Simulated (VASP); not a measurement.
# WC (C2) in VASP: a series of runs

The runs below take WC through single point, with PBE.

All numbers are computed with VASP 6.6.1; they aren't measurements. Logs are shortened: lines on timing, memory, paths and dates and some standing lists are left out, and cuts for length are marked.

## Step 1: The cell of the first run

It takes space group C2 (No. 5, monoclinic). Conventional cell: a = 2.902 Å, b = 5.024 Å, c = 2.830 Å, α = 90.00°, β = 93.01°, γ = 90.00°. Within 3.0 Å of W (site symmetry 2) lie 6 C at 2.14 to 2.24 Å and 8 W at 2.83 to 2.90 Å. C (site symmetry 2) has 6 W at 2.14 to 2.24 Å and 8 C at 2.83 to 2.90 Å within 3.0 Å.

## Step 2: Single point, PBE (strain +0.0525 x Voigt [0, 0, 0, 0, 1, 0])

Input file INCAR:

```
SYSTEM = WC
PREC = Accurate ; ENCUT = 520
EDIFF = 1E-6 ; ISMEAR = 0
SIGMA = 0.15 ; LREAL = .FALSE.
LASPH = .TRUE. ; NELM = 80
ALGO = Normal ; ISIF = 2
LWAVE = .FALSE. ; LCHARG = .TRUE.
GGA = PE ; LELF = .TRUE.
LVHAR = .TRUE. ; NBANDS = 16
```

Input file KPOINTS:

```
regular mesh
0
G
  18 18 16
  0 0 0
```

Input file POSCAR:

```
WC
1.0
    2.9005014360      0.0000000000      0.0761381627
   -1.4502507180      2.5119079273     -0.0380690813
    0.0742612500      0.0000000000      2.8290000000
W C
1 1
Direct
    0.0000000000      0.0000000000      0.0000000000
    0.6666666667      0.3333333333      0.5000000000
```

Potentials or basis: VASP PAW PBE potentials, release 64 (W_sv, C).

On the command line:

```bash
cat potpaw_PBE.64/W_sv/POTCAR potpaw_PBE.64/C/POTCAR > POTCAR
mpirun -np 1 vasp_std > vasp.out
```

OUTCAR:

```text
SYSTEM = WC
   PREC = Accurate
   ENCUT = 520
   EDIFF = 1E-6
   ISMEAR = 0
   LREAL = .FALSE.
   LASPH = .TRUE.
   NELM = 80
   ISIF = 2
   GGA = PE

 ion  position               nearest neighbor table
   1  0.000  0.000  0.000-   2 2.14   2 2.14   2 2.19   2 2.19   2 2.24   2 2.24
   2  0.667  0.333  0.500-   1 2.14   1 2.14   1 2.19   1 2.19   1 2.24   1 2.24

  LATTYP: Found a base centered monoclinic cell.
 ALAT       =     2.9015005773
 B/A-ratio  =     1.7314543702
 C/A-ratio  =     0.9753485949
 COS(beta)  =    -0.0524638491

  Lattice vectors:

 A1 = (  -1.4502507180,   2.5119079273,  -0.0380690813)
 A2 = (  -1.4502507180,  -2.5119079273,  -0.0380690814)
 A3 = (   0.0742612500,   0.0000000000,   2.8290000000)

Analysis of symmetry for initial positions (statically):
=====================================================================
 Subroutine PRICEL returns:
 Original cell was already a primitive cell.

 Routine SETGRP: Setting up the symmetry group for a
 base centered monoclinic supercell.

 Subroutine GETGRP returns: Found  2 space group operations
 (whereof  2 operations were pure point group operations)
 out of a pool of  4 trial point group operations.

The static configuration has the point symmetry C_2 .

Analysis of symmetry for dynamics (positions and initial velocities):
=====================================================================
 Subroutine PRICEL returns:
 Original cell was already a primitive cell.

 Routine SETGRP: Setting up the symmetry group for a
 base centered monoclinic supercell.

 Subroutine GETGRP returns: Found  2 space group operations
 (whereof  2 operations were pure point group operations)
 out of a pool of  4 trial point group operations.

The dynamic configuration has the point symmetry C_2 .

 Subroutine INISYM returns: Found  2 space group operations
 (whereof  2 operations are pure point group operations),
 and found     1 'primitive' translations

----------------------------------------------------------------------------------------

                                     Primitive cell

  volume of cell :      20.5973

  direct lattice vectors                    reciprocal lattice vectors
     2.900501436  0.000000000  0.076138163     0.345005703  0.199051882 -0.009056400
    -1.450250718  2.511907927 -0.038069081     0.000000000  0.398103764  0.000000000
     0.074261250  0.000000000  2.829000000    -0.009285295 -0.000000000  0.353725535

  length of vectors
     2.901500577  2.900751254  2.829974511     0.398412607  0.398103764  0.353847383

  position of ions in fractional coordinates (direct lattice)
     0.000000000  0.000000000  0.000000000
     0.666666667  0.333333333  0.500000000

  ion indices of the primitive-cell ions
   primitive index   ion index
                 1           1
                 2           2

----------------------------------------------------------------------------------------

 KPOINTS: regular mesh

Automatic generation of k-mesh.
 Grid dimensions read from file:
 generate k-points for:   18   18   16

 Generating k-lattice:

  Cartesian coordinates                     Fractional coordinates (reciprocal lattice)
     0.019166984  0.011058438 -0.000503133     0.055555556 -0.000000000  0.000000000
     0.000000000  0.022116876  0.000000000     0.000000000  0.055555556  0.000000000
    -0.000580331 -0.000000000  0.022107846     0.000000000  0.000000000  0.062500000

  Length of vectors
     0.022134034  0.022116876  0.022115461

  Shift w.r.t. Gamma in fractional coordinates (k-lattice)
     0.000000000  0.000000000  0.000000000

 Subroutine IBZKPT returns following result:
 ===========================================

 Found   1379 irreducible k-points:

 Following reciprocal coordinates:
            Coordinates               Weight
  0.000000  0.000000  0.000000      1.000000
  0.055556 -0.000000  0.000000      4.000000
  0.111111 -0.000000  0.000000      4.000000
  0.166667 -0.000000  0.000000      4.000000
  0.222222 -0.000000  0.000000      4.000000
  0.277778 -0.000000  0.000000      4.000000
[... 16 lines left out ...]
 -0.333333  0.055556  0.000000      4.000000
 -0.277778  0.055556 -0.000000      4.000000
 [... further k-points ...]
   k-points           NKPTS =   1379   k-points in BZ     NKDIM =   1379   number of bands    NBANDS=     16
   number of dos      NEDOS =    301   number of ions     NIONS =      2
   total plane-waves  NPLWV =  13824
   dimension x,y,z NGX =    24 NGY =   24 NGZ =   24
   dimension x,y,z NGXF=    48 NGYF=   48 NGZF=   48
   ions per type =               1   1
   NGX,Y,Z   is equivalent  to a cutoff of  13.75, 13.75, 14.10 a.u.
   NGXF,Y,Z  is equivalent  to a cutoff of  27.50, 27.51, 28.20 a.u.
 SYSTEM =  WC
   PREC   = accura    normal or accurate (medium, high low for compatibility)
   ISTART =      0    job   : 0-new  1-cont  2-samecut
   ICHARG =      2    charge: 1-file 2-atom 10-const
   ISPIN  =      1    spin polarized calculation?
   LNONCOLLINEAR =      F non collinear calculations
   LSORBIT =      F    spin-orbit coupling
   LASPH  =      T    aspherical Exc in radial PAW
   ENCUT  =  520.0 eV  38.22 Ry    6.18 a.u.   5.39  5.39  5.26*2*pi/ulx,y,z
   NELM   =     80;   NELMIN=  2; NELMDL= -5     # of ELM steps
   EDIFF  = 0.1E-05   stopping-criterion for ELM
   LREAL  =      F    real-space projection
   EDIFFG = 0.1E-04   stopping-criterion for IOM
   NSW    =      0    number of steps for IOM
   IBRION =     -1    ionic relax: 0-MD 1-quasi-New 2-CG
   NFREE  =      0    steps in history (QN), initial steepest desc. (CG)
   ISIF   =      2    stress and relaxation
   ISYM   =      2    0-nonsym 1-usesym 2-fastsym
   POTIM  = 0.5000    time-step for ionic-motion
   TEBEG  =    0.0;   TEEND  =   0.0 temperature during run
   PSTRESS=    0.0 pullay stress
   NELECT =      18.0000    total number of electrons
   NUPDOWN=      -1.0000    fix difference up-down
   EMIN   =  10.00;   EMAX   =-10.00  energy-range for DOS
   EFERMI =   0.00;   METHOD = LEGACY
   ISMEAR =     0;   SIGMA  =   0.15  broadening in eV -4-tet -1-fermi 0-gaus
   EFERMI_NEDOS =   21; number of points for ismear=-14 and -15
   IALGO  =     38    algorithm
   IMIX   =      4    mixing-type and parameters
     AMIX     =   0.40;   BMIX     =  1.00
     AMIX_MAG =   1.60;   BMIX_MAG =  1.00
  volume/ion in A,a.u.               =      10.30        69.50
  Fermi-wavevector in a.u.,A,eV,Ry     =   1.565172  2.957747 33.331075  2.449765
  Thomas-Fermi vector in A             =   2.667688
   LORBIT       =      0    0 simple, 1 ext, 2 COOP (PROOUT), +10 PAW based schemes
   GGA     = PE    functional components
   LHFCALC =     F    Hartree Fock is set to
   AEXX    =    0.0000 exact exchange contribution
   IVDW    =     0    specifies the selected vdW correction
   LEPSILON=     F    determine dielectric tensor
   LRPA    =     F    only Hartree local field effects (RPA)
 non-spin polarized calculation
 Gauss-broadening in eV      SIGMA  =   0.15
  energy-cutoff  :      520.00
  volume of cell :       20.60
 maximum number of plane-waves:       572
 NGX is ok and might be reduce to    24

 number of electron      18.0000000 magnetization

 Free energy of the ion-electron system (eV)
  ---------------------------------------------------
  ext. energy  EPLUGINS =         0.00000000
  ---------------------------------------------------
  free energy    TOTEN  =       -22.37794457 eV

  energy without entropy =      -22.37425675  energy(sigma->0) =      -22.37610066

 E-fermi :  11.2105     XC(G=0): -13.8394

 val. band max:       11.2081385396   @ k =   0.4444  -0.0000   0.4375
 cond. band min:      11.2206723301   @ k =   0.0556  -0.0000   0.3125
 fundamental gap:      0.0125337905
 Fermi energy:        11.2104934647

 k-point     1 :       0.0000    0.0000    0.0000
  band No.  band energies     occupation
      1     -62.7913      2.00000
      2     -26.7730      2.00000
      3     -26.6739      2.00000
      4     -26.6719      2.00000
      5      -3.3209      2.00000
      6       6.8569      2.00000
[... 8 lines left out ...]
     15      25.6843      0.00000
     16      27.8810      0.00000

 k-point     2 :       0.0556   -0.0000    0.0000
  band No.  band energies     occupation
      1     -62.7895      2.00000
      2     -26.7697      2.00000
      3     -26.6999      2.00000
      4     -26.6784      2.00000
      5      -3.2383      2.00000
      6       6.8864      2.00000
[... 8 lines left out ...]
     15      25.4806      0.00000
     16      28.1184      0.00000

 k-point     3 :       0.1111   -0.0000    0.0000
  band No.  band energies     occupation
      1     -62.7843      2.00000
      2     -26.7774      2.00000
      3     -26.7584      2.00000
      4     -26.6955      2.00000
      5      -2.9971      2.00000
      6       6.8490      2.00000
[... 8 lines left out ...]
     15      25.1487      0.00000
     16      28.5964      0.00000

 k-point     4 :       0.1667   -0.0000    0.0000
  band No.  band energies     occupation
      1     -62.7763      2.00000
      2     -26.8909      2.00000
      3     -26.7450      2.00000
      4     -26.7215      2.00000
      5      -2.6163      2.00000
      6       6.4604      2.00000
[... 8 lines left out ...]
     15      24.9720      0.00000
     16      29.1968      0.00000

 k-point     5 :       0.2222   -0.0000    0.0000
  band No.  band energies     occupation
      1     -62.7665      2.00000
      2     -27.0290      2.00000
      3     -26.7543      2.00000
      4     -26.7261      2.00000
      5      -2.1262      2.00000
      6       5.9053      2.00000
[... 8 lines left out ...]
     15      25.1059      0.00000
     16      29.2587      0.00000

 k-point     6 :       0.2778   -0.0000    0.0000
  band No.  band energies     occupation
      1     -62.7561      2.00000
      2     -27.1730      2.00000
      3     -26.7879      2.00000
      4     -26.7068      2.00000
      5      -1.5675      2.00000
      6       5.3525      2.00000
[... 8 lines left out ...]
     15      25.6420      0.00000
     16      28.9044      0.00000

 k-point     7 :       0.3333   -0.0000    0.0000
  band No.  band energies     occupation
      1     -62.7463      2.00000
      2     -27.3057      2.00000
      3     -26.8195      2.00000
      4     -26.6885      2.00000
      5      -0.9929      2.00000
      6       4.8651      2.00000
[... 8 lines left out ...]
     15      26.2456      0.00000
     16      27.8899      0.00000

 k-point     8 :       0.3889   -0.0000    0.0000
  band No.  band energies     occupation
      1     -62.7383      2.00000
      2     -27.4121      2.00000
      3     -26.8451      2.00000
      4     -26.6735      2.00000
      5      -0.4717      2.00000
      6       4.4774      2.00000
[... 8 lines left out ...]
     15      25.5259      0.00000
     16      28.1737      0.00000

 k-point     9 :       0.4444   -0.0000    0.0000
  band No.  band energies     occupation
      1     -62.7331      2.00000
      2     -27.4807      2.00000
      3     -26.8617      2.00000
      4     -26.6636      2.00000
      5      -0.0933      2.00000
      6       4.2199      2.00000
[... 8 lines left out ...]
     15      24.5269      0.00000
     16      28.9165      0.00000
[... 172 lines left out ...]
 k-point    19 :       0.4444    0.0556    0.0000
  band No.  band energies     occupation
      1     -62.7313      2.00000
      2     -27.4908      2.00000
      3     -26.8824      2.00000
      4     -26.6602      2.00000
      5       0.0570      2.00000
      6       4.1700      2.00000
[... 8 lines left out ...]
     15      24.4041      0.00000
     16      29.0702      0.00000

 k-point    20 :       0.5000    0.0556    0.0000
  band No.  band energies     occupation
      1     -62.7313      2.00000
      2     -27.4908      2.00000
      3     -26.8824      2.00000
      4     -26.6602      2.00000
      5       0.0573      2.00000
      6       4.1701      2.00000
[... 8 lines left out ...]
     15      24.3971      0.00000
     16      29.0714      0.00000

 k-point    21 :      -0.4444    0.0556   -0.0000
  band No.  band energies     occupation
      1     -62.7348      2.00000
      2     -27.4456      2.00000
      3     -26.8703      2.00000
      4     -26.6669      2.00000
      5      -0.2119      2.00000
      6       4.3435      2.00000
[... 8 lines left out ...]
     15      25.1042      0.00000
     16      28.5195      0.00000

 k-point    22 :      -0.3889    0.0556    0.0000
  band No.  band energies     occupation
      1     -62.7414      2.00000
      2     -27.3598      2.00000
      3     -26.8474      2.00000
      4     -26.6794      2.00000
      5      -0.6729      2.00000
      6       4.6603      2.00000
[... 8 lines left out ...]
     15      26.1307      0.00000
     16      27.8069      0.00000

 k-point    23 :      -0.3333    0.0556    0.0000
  band No.  band energies     occupation
      1     -62.7503      2.00000
      2     -27.2426      2.00000
      3     -26.8165      2.00000
      4     -26.6961      2.00000
      5      -1.2290      2.00000
      6       5.0884      2.00000
[... 8 lines left out ...]
     15      26.0281      0.00000
     16      28.3456      0.00000

 k-point    24 :      -0.2778    0.0556   -0.0000
  band No.  band energies     occupation
      1     -62.7604      2.00000
      2     -27.1070      2.00000
      3     -26.7811      2.00000
      4     -26.7150      2.00000
      5      -1.8007      2.00000
      6       5.5977      2.00000
[... 8 lines left out ...]
     15      25.3486      0.00000
     16      29.1571      0.00000

 [... further k-points ...]
[... 5 lines left out ...]
  --------------------------------------------------------------------------------------
  -------------------------------------------------------------------------------------
  Total        1.4109971      1.2886866      1.4795973      0.0000000      0.0000000     -2.1628884
  in kB      109.7555034    100.2414903    115.0916276      0.0000000      0.0000000   -168.2419558
  external PRESSURE =     108.3628738 kB  Pullay stress =       0.0000000 kB

 VOLUME and BASIS-vectors are now :
 -----------------------------------------------------------------------------
  energy-cutoff  :      520.00
  volume of cell :       20.60
      direct lattice vectors                 reciprocal lattice vectors
     2.900501436  0.000000000  0.076138163     0.345005703  0.199051882 -0.009056400
    -1.450250718  2.511907927 -0.038069081     0.000000000  0.398103764  0.000000000
     0.074261250  0.000000000  2.829000000    -0.009285295 -0.000000000  0.353725535

 POSITION                                       TOTAL-FORCE (eV/Angst)
 -----------------------------------------------------------------------------------
      0.00000      0.00000      0.00000         0.000000     -0.086231     -0.000000
      1.48738      0.83730      1.45257        -0.000000      0.086231      0.000000
 -----------------------------------------------------------------------------------
    total drift:                               -0.000000      0.000001      0.000000

  FREE ENERGIE OF THE ION-ELECTRON SYSTEM (eV)
  ---------------------------------------------------
  free  energy   TOTEN  =       -22.3779445712 eV

  energy  without entropy=      -22.3742567535  energy(sigma->0) =      -22.37610066
```

It took 11 min on 1 thread of Intel Xeon 8259CL, shared host; peak memory 0.53 GiB.

What came out:

- Free energy: -22.3779 eV
- Pressure: 10.8 GPa
- Largest force: 0.086 eV/Å
- Band gap on the k mesh: zero (bands 9 and 10 overlap by 1.19 eV)

Forces in eV/Å, atoms in the order of the input:
```
W    0.000 -0.086  0.000
C    0.000  0.086  0.000
```

Caveat: the cell differs from its parent crystal (strain +0.0525 x Voigt [0, 0, 0, 0, 1, 0]); the cell stands under pressure; spin-orbit coupling is left out, which moves the levels of the heavy elements.

[end of part 1 of 2]
